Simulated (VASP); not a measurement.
# CeO2 (P4_2/mnm) in VASP: single point with PBEsol+U

Aim: the single point of CeO2 with PBEsol+U.

Everything below comes from runs of VASP 6.6.1. Logs are shortened: lines on timing, memory, paths and dates and some standing lists are left out, and cuts for length are marked.

## (1) The cell of the first run

The structure is tetragonal, space group P4_2/mnm (No. 136). Conventional cell: a = 5.135 Å, b = 5.135 Å, c = 3.636 Å, α = 90.00°, β = 90.00°, γ = 90.00°. Ce (site symmetry mmm) has 6 O at 2.27 Å within 3.0 Å. Within 3.0 Å of O (site symmetry m2m) lie 3 Ce at 2.27 Å and 1 O at 2.72 Å.

## (2) Single point, PBEsol+U, collinear spin, ferromagnetic start

POSCAR reads:

```
CeO2
1.0
    5.1346570000      0.0000000000      0.0000000000
    0.0000000000      5.1346570000      0.0000000000
    0.0000000000      0.0000000000      3.6364200000
Ce O
2 4
Direct
    0.5000000000      0.5000000000      0.5000000000
    0.0000000000      0.0000000000      0.0000000000
    0.8126600000      0.1873400000      0.5000000000
    0.1873400000      0.8126600000      0.5000000000
    0.3126600000      0.3126600000      0.0000000000
    0.6873400000      0.6873400000      0.0000000000
```

INCAR.step1 reads:

```
PREC = Accurate
ENCUT = 520
EDIFF = 1E-6
ISMEAR = -1
SIGMA = 0.01
LREAL = False
LASPH = True
NELM = 200
ALGO = Normal
ISIF = 2
LWAVE = False
LCHARG = True
ISPIN = 2
MAGMOM = 1.3 1.3 0 0 0 0
LMAXMIX = 6
LDAU = True
LDAUTYPE = 2
LDAUL = 3 -1
LDAUU = 5 0
LDAUJ = 0 0
LDAUPRINT = 1
GGA = PS
NBANDS = 37
GGA_COMPAT = False
NEDOS = 2001
LORBIT = 11
```

KPOINTS.step1 reads:

```
Automatic mesh
0
Gamma
  3 3 5
```

INCAR.step2 reads:

```
PREC = Accurate
ENCUT = 520
EDIFF = 1E-6
ISMEAR = -5
SIGMA = 0.01
LREAL = False
LASPH = True
NELM = 200
ALGO = Normal
ISIF = 2
LWAVE = False
LCHARG = False
ISPIN = 2
MAGMOM = 1.3 1.3 0 0 0 0
LORBIT = 10
LMAXMIX = 6
LDAU = True
LDAUTYPE = 2
LDAUL = 3 -1
LDAUU = 5 0
LDAUJ = 0 0
LDAUPRINT = 1
GGA = PS
NBANDS = 37
NEDOS = 1001
ICHARG = 11
GGA_COMPAT = False
```

KPOINTS.step2 reads:

```
Automatic mesh
0
Gamma
  5 5 8
```

Potentials or basis: VASP PAW PBE potentials, release 64 (Ce, O).

Run with:

```bash
cat potpaw_PBE.64/Ce/POTCAR potpaw_PBE.64/O/POTCAR > POTCAR
cp INCAR.step1 INCAR
cp KPOINTS.step1 KPOINTS
mpirun -np 1 vasp_std > vasp.out
cp INCAR.step2 INCAR
cp KPOINTS.step2 KPOINTS
mpirun -np 1 vasp_std > vasp.out
```

OUTCAR:

```text
PREC = Accurate
   ENCUT = 520
   EDIFF = 1E-6
   ISMEAR = -5
   LREAL = False
   LASPH = True
   NELM = 200
   ISIF = 2
   ISPIN = 2
   LORBIT = 10
   GGA = PS
   ICHARG = 11

 ion  position               nearest neighbor table
   1  0.500  0.500  0.500-   3 2.27   4 2.27   5 2.27   6 2.27   5 2.27   6 2.27
   2  0.000  0.000  0.000-   5 2.27   6 2.27   3 2.27   4 2.27   3 2.27   4 2.27
   3  0.813  0.187  0.500-   1 2.27   2 2.27   2 2.27
   4  0.187  0.813  0.500-   1 2.27   2 2.27   2 2.27
   5  0.313  0.313  0.000-   2 2.27   1 2.27   1 2.27
   6  0.687  0.687  0.000-   2 2.27   1 2.27   1 2.27

  LATTYP: Found a simple tetragonal cell.
 ALAT       =     5.1346570000
 C/A-ratio  =     0.7082108893

  Lattice vectors:

 A1 = (   5.1346570000,   0.0000000000,   0.0000000000)
 A2 = (   0.0000000000,   5.1346570000,   0.0000000000)
 A3 = (   0.0000000000,   0.0000000000,   3.6364200000)

Analysis of symmetry for initial positions (statically):
=====================================================================
 Subroutine PRICEL returns:
 Original cell was already a primitive cell.

 Routine SETGRP: Setting up the symmetry group for a
 simple tetragonal supercell.

 Subroutine GETGRP returns: Found 16 space group operations
 (whereof  8 operations were pure point group operations)
 out of a pool of 16 trial point group operations.

The static configuration has the point symmetry D_2h.
 The point group associated with its full space group is D_4h.

Analysis of symmetry for dynamics (positions and initial velocities):
=====================================================================
 Subroutine PRICEL returns:
 Original cell was already a primitive cell.

 Routine SETGRP: Setting up the symmetry group for a
 simple tetragonal supercell.

 Subroutine GETGRP returns: Found 16 space group operations
 (whereof  8 operations were pure point group operations)
 out of a pool of 16 trial point group operations.

The dynamic configuration has the point symmetry D_2h.
 The point group associated with its full space group is D_4h.

Analysis of structural, dynamic, and magnetic symmetry:
=====================================================================
 Subroutine PRICEL returns:
 Original cell was already a primitive cell.

 Routine SETGRP: Setting up the symmetry group for a
 simple tetragonal supercell.

 Subroutine GETGRP returns: Found 16 space group operations
 (whereof  8 operations were pure point group operations)
 out of a pool of 16 trial point group operations.

The overall configuration has the point symmetry D_2h.
 The point group associated with its full space group is D_4h.

 Subroutine INISYM returns: Found 16 space group operations
[... 183 lines left out ...]
  o =  0.0677  v =  0.0000  0.9997 -0.0000  0.0225  0.0000 -0.0000  0.0000  0.0000  0.0000  0.0000  0.0000  0.0000  0.0000  0.0000      0.0000  0.0000  0.0000  0.0000  0.0000  0.0000  0.0000  0.0000  0.0000  0.0000  0.0000  0.0000  0.0000  0.0000
  o =  0.0677  v =  0.0000  0.0000  0.0000  0.0000  0.0000  0.0000  0.0000  0.0000  0.9997  0.0000  0.0225  0.0000 -0.0000  0.0000      0.0000  0.0000  0.0000  0.0000  0.0000  0.0000  0.0000  0.0000  0.0000  0.0000  0.0000  0.0000  0.0000  0.0000
  o =  0.0980  v =  0.0000  0.0000  0.0000  0.0000  0.0000  0.0000  0.0000  0.5351 -0.0000 -0.4622  0.0000  0.4622  0.0000  0.5351      0.0000  0.0000  0.0000  0.0000  0.0000  0.0000  0.0000  0.0000  0.0000  0.0000  0.0000  0.0000  0.0000  0.0000
  o =  0.0980  v =  0.5351 -0.0000 -0.4622  0.0000  0.4622  0.0000  0.5351  0.0000  0.0000  0.0000  0.0000  0.0000  0.0000  0.0000      0.0000  0.0000  0.0000  0.0000  0.0000  0.0000  0.0000  0.0000  0.0000  0.0000  0.0000  0.0000  0.0000  0.0000
  o =  0.1286  v =  0.0000  0.0000  0.0000  0.0000  0.0000  0.0000  0.0000 -0.1693  0.0000 -0.6865  0.0000 -0.6865  0.0000  0.1693      0.0000  0.0000  0.0000  0.0000  0.0000  0.0000  0.0000  0.0000  0.0000  0.0000  0.0000  0.0000  0.0000  0.0000
  o =  0.1286  v = -0.1692 -0.0000 -0.6866  0.0000 -0.6866  0.0000  0.1692  0.0000  0.0000  0.0000  0.0000  0.0000  0.0000  0.0000      0.0000  0.0000  0.0000  0.0000  0.0000  0.0000  0.0000  0.0000  0.0000  0.0000  0.0000  0.0000  0.0000  0.0000

atom =   2  type =  1  l = 3

 onsite density matrix

spin component  1

  0.0426  0.0000 -0.0111  0.0000 -0.0360  0.0000 -0.0147
  0.0000  0.0677  0.0000 -0.0008  0.0000  0.0000  0.0000
 -0.0111  0.0000  0.0830  0.0000 -0.0395  0.0000  0.0360
  0.0000 -0.0008  0.0000  0.0312  0.0000 -0.0000  0.0000
 -0.0360  0.0000 -0.0395  0.0000  0.0830  0.0000  0.0111
  0.0000  0.0000  0.0000 -0.0000  0.0000  0.0258  0.0000
 -0.0147  0.0000  0.0360  0.0000  0.0111  0.0000  0.0426

spin component  2

  0.0426  0.0000 -0.0111  0.0000 -0.0359  0.0000 -0.0147
  0.0000  0.0677  0.0000 -0.0008  0.0000  0.0000  0.0000
 -0.0111  0.0000  0.0830  0.0000 -0.0395  0.0000  0.0359
  0.0000 -0.0008  0.0000  0.0312  0.0000 -0.0000  0.0000
 -0.0359  0.0000 -0.0395  0.0000  0.0830  0.0000  0.0111
  0.0000  0.0000  0.0000 -0.0000  0.0000  0.0258  0.0000
 -0.0147  0.0000  0.0359  0.0000  0.0111  0.0000  0.0426

 occupancies and eigenvectors

  o =  0.0028  v =  0.0000  0.0000  0.0000  0.0000  0.0000  0.0000  0.0000 -0.4622 -0.0000 -0.5351 -0.0000 -0.5351 -0.0000  0.4622      0.0000  0.0000  0.0000  0.0000  0.0000  0.0000  0.0000  0.0000  0.0000  0.0000  0.0000  0.0000  0.0000  0.0000
  o =  0.0028  v = -0.4622  0.0000 -0.5351 -0.0000 -0.5351 -0.0000  0.4622  0.0000  0.0000  0.0000  0.0000  0.0000  0.0000  0.0000      0.0000  0.0000  0.0000  0.0000  0.0000  0.0000  0.0000  0.0000  0.0000  0.0000  0.0000  0.0000  0.0000  0.0000
  o =  0.0218  v =  0.0000  0.0000  0.0000  0.0000  0.0000  0.0000  0.0000 -0.6865 -0.0000  0.1693  0.0000 -0.1693  0.0000 -0.6865      0.0000  0.0000  0.0000  0.0000  0.0000  0.0000  0.0000  0.0000  0.0000  0.0000  0.0000  0.0000  0.0000  0.0000
  o =  0.0218  v =  0.6866 -0.0000 -0.1692 -0.0000  0.1692 -0.0000  0.6866  0.0000  0.0000  0.0000  0.0000  0.0000  0.0000  0.0000      0.0000  0.0000  0.0000  0.0000  0.0000  0.0000  0.0000  0.0000  0.0000  0.0000  0.0000  0.0000  0.0000  0.0000
  o =  0.0258  v =  0.0000  0.0000  0.0000  0.0000  0.0000  0.0000  0.0000 -0.0000 -0.0000  0.0000 -0.0000 -0.0000 -1.0000 -0.0000      0.0000  0.0000  0.0000  0.0000  0.0000  0.0000  0.0000  0.0000  0.0000  0.0000  0.0000  0.0000  0.0000  0.0000
  o =  0.0258  v =  0.0000  0.0000 -0.0000  0.0000  0.0000  1.0000  0.0000  0.0000  0.0000  0.0000  0.0000  0.0000  0.0000  0.0000      0.0000  0.0000  0.0000  0.0000  0.0000  0.0000  0.0000  0.0000  0.0000  0.0000  0.0000  0.0000  0.0000  0.0000
  o =  0.0312  v = -0.0000 -0.0225  0.0000 -0.9997  0.0000  0.0000 -0.0000  0.0000  0.0000  0.0000  0.0000  0.0000  0.0000  0.0000      0.0000  0.0000  0.0000  0.0000  0.0000  0.0000  0.0000  0.0000  0.0000  0.0000  0.0000  0.0000  0.0000  0.0000
  o =  0.0312  v =  0.0000  0.0000  0.0000  0.0000  0.0000  0.0000  0.0000 -0.0000 -0.0225  0.0000 -0.9997  0.0000  0.0000 -0.0000      0.0000  0.0000  0.0000  0.0000  0.0000  0.0000  0.0000  0.0000  0.0000  0.0000  0.0000  0.0000  0.0000  0.0000
  o =  0.0677  v = -0.0000 -0.9997 -0.0000  0.0225  0.0000 -0.0000  0.0000  0.0000  0.0000  0.0000  0.0000  0.0000  0.0000  0.0000      0.0000  0.0000  0.0000  0.0000  0.0000  0.0000  0.0000  0.0000  0.0000  0.0000  0.0000  0.0000  0.0000  0.0000
  o =  0.0677  v =  0.0000  0.0000  0.0000  0.0000  0.0000  0.0000  0.0000  0.0000 -0.9997 -0.0000  0.0225  0.0000 -0.0000 -0.0000      0.0000  0.0000  0.0000  0.0000  0.0000  0.0000  0.0000  0.0000  0.0000  0.0000  0.0000  0.0000  0.0000  0.0000
  o =  0.0980  v =  0.0000  0.0000  0.0000  0.0000  0.0000  0.0000  0.0000  0.5351  0.0000 -0.4622 -0.0000 -0.4622  0.0000 -0.5351      0.0000  0.0000  0.0000  0.0000  0.0000  0.0000  0.0000  0.0000  0.0000  0.0000  0.0000  0.0000  0.0000  0.0000
  o =  0.0980  v =  0.5351 -0.0000 -0.4622 -0.0000 -0.4622  0.0000 -0.5351  0.0000  0.0000  0.0000  0.0000  0.0000  0.0000  0.0000      0.0000  0.0000  0.0000  0.0000  0.0000  0.0000  0.0000  0.0000  0.0000  0.0000  0.0000  0.0000  0.0000  0.0000
  o =  0.1286  v =  0.0000  0.0000  0.0000  0.0000  0.0000  0.0000  0.0000 -0.1693 -0.0000 -0.6865 -0.0000  0.6865  0.0000 -0.1693      0.0000  0.0000  0.0000  0.0000  0.0000  0.0000  0.0000  0.0000  0.0000  0.0000  0.0000  0.0000  0.0000  0.0000
  o =  0.1286  v = -0.1692  0.0000 -0.6866 -0.0000  0.6866  0.0000 -0.1692  0.0000  0.0000  0.0000  0.0000  0.0000  0.0000  0.0000      0.0000  0.0000  0.0000  0.0000  0.0000  0.0000  0.0000  0.0000  0.0000  0.0000  0.0000  0.0000  0.0000  0.0000

 number of electron      48.0000025 magnetization       0.0000054

 Free energy of the ion-electron system (eV)
  ---------------------------------------------------
  ext. energy  EPLUGINS =         0.00000000
  ---------------------------------------------------
  free energy    TOTEN  =       -50.04577997 eV

  energy without entropy =      -50.04577997  energy(sigma->0) =      -50.04577997

 E-fermi :   3.4082     XC(G=0): -10.4474

 val. band max:        3.4069532427   @ k =   0.0000   0.0000   0.0000
 cond. band min:       5.9189901144   @ k =   0.2000   0.2000   0.5000
 fundamental gap:      2.5120368718
 Fermi energy:         3.4081867551

 spin component 1

 k-point     1 :       0.0000    0.0000    0.0000
  band No.  band energies     occupation
      1     -30.0287      1.00000
      2     -29.8927      1.00000
      3     -14.8686      1.00000
      4     -14.8686      1.00000
      5     -12.6441      1.00000
      6     -12.4453      1.00000
[... 1865 lines left out ...]
     35       6.4737      0.00000
     36       6.5473      0.00000

 [... further k-points ...]

 [bands above 36 left out]

------------------------ aborting loop because EDIFF is reached ----------------------------------------

  FORCE on cell =-STRESS in cart. coord.  units (eV):
  Direction    XX          YY          ZZ          XY          YZ          ZX
  --------------------------------------------------------------------------------------
  -------------------------------------------------------------------------------------
  Total       -0.2888110     -0.2888110     -0.8798199     -0.0000000      0.0000000      0.0000000
  in kB       -4.8264452     -4.8264452    -14.7030506     -0.0000000      0.0000000      0.0000000
  external PRESSURE =      -8.1186470 kB  Pullay stress =       0.0000000 kB

 VOLUME and BASIS-vectors are now :
 -----------------------------------------------------------------------------
  energy-cutoff  :      520.00
  volume of cell :       95.87
      direct lattice vectors                 reciprocal lattice vectors
     5.134657000  0.000000000  0.000000000     0.194754976  0.000000000  0.000000000
     0.000000000  5.134657000  0.000000000     0.000000000  0.194754976  0.000000000
     0.000000000  0.000000000  3.636420000     0.000000000  0.000000000  0.274995738

 POSITION                                       TOTAL-FORCE (eV/Angst)
 -----------------------------------------------------------------------------------
      2.56733      2.56733      1.81821         0.000000      0.000000      0.000000
      0.00000      0.00000      0.00000         0.000000      0.000000      0.000000
      4.17273      0.96193      1.81821        -0.045184      0.045184      0.000000
      0.96193      4.17273      1.81821         0.045184     -0.045184     -0.000000
      1.60540      1.60540      0.00000        -0.045184     -0.045184     -0.000000
      3.52926      3.52926      0.00000         0.045184      0.045184      0.000000
 -----------------------------------------------------------------------------------
    total drift:                                0.000000      0.000000     -0.000000

  FREE ENERGIE OF THE ION-ELECTRON SYSTEM (eV)
  ---------------------------------------------------
  free  energy   TOTEN  =       -50.0457799707 eV

  energy  without entropy=      -50.0457799707  energy(sigma->0) =      -50.04577997

 total charge

# of ion       s       p       d       f       tot
--------------------------------------------------
    1        2.014   5.797   0.987   0.740   9.539
    2        2.014   5.797   0.987   0.740   9.539
    3        1.573   3.422   0.000   0.000   4.995
    4        1.573   3.422   0.000   0.000   4.995
    5        1.573   3.422   0.000   0.000   4.995
    6        1.573   3.422   0.000   0.000   4.995
--------------------------------------------------
tot         10.321  25.284   1.975   1.480  39.059

 magnetization (x)

# of ion       s       p       d       f       tot
--------------------------------------------------
    1       -0.000  -0.000   0.000   0.000   0.000
    2       -0.000  -0.000   0.000   0.000   0.000
    3       -0.000  -0.000   0.000   0.000  -0.000
    4       -0.000  -0.000   0.000   0.000  -0.000
    5       -0.000  -0.000   0.000   0.000  -0.000
    6       -0.000  -0.000   0.000   0.000  -0.000
--------------------------------------------------
tot         -0.000  -0.000   0.000   0.000  -0.000
```

It took 4.3 min on 1 thread of Intel Xeon 8481C, shared host; peak memory 0.34 GiB.

What came out:

```
Net moment                                            : 0.00 μB per cell
Valence electrons inside the program's atomic spheres : Ce 9.54; O 5.00
```

Eigenvalues of the final occupation matrices:
```tsv
site	spin	trace	eigenvalues
site 1 f	1	0.38	0.00 0.02 0.03 0.03 0.07 0.10 0.13
site 1 f	2	0.38	0.00 0.02 0.03 0.03 0.07 0.10 0.13
site 2 f	1	0.38	0.00 0.02 0.03 0.03 0.07 0.10 0.13
site 2 f	2	0.38	0.00 0.02 0.03 0.03 0.07 0.10 0.13
```

Caveat: the magnetic or orbital state may not be the lowest; the moments typed at the start vanished in this run; the PAW data sets were made with another functional, which shifts forces and pressure a little; spin-orbit coupling is left out, which moves the levels of the heavy elements.
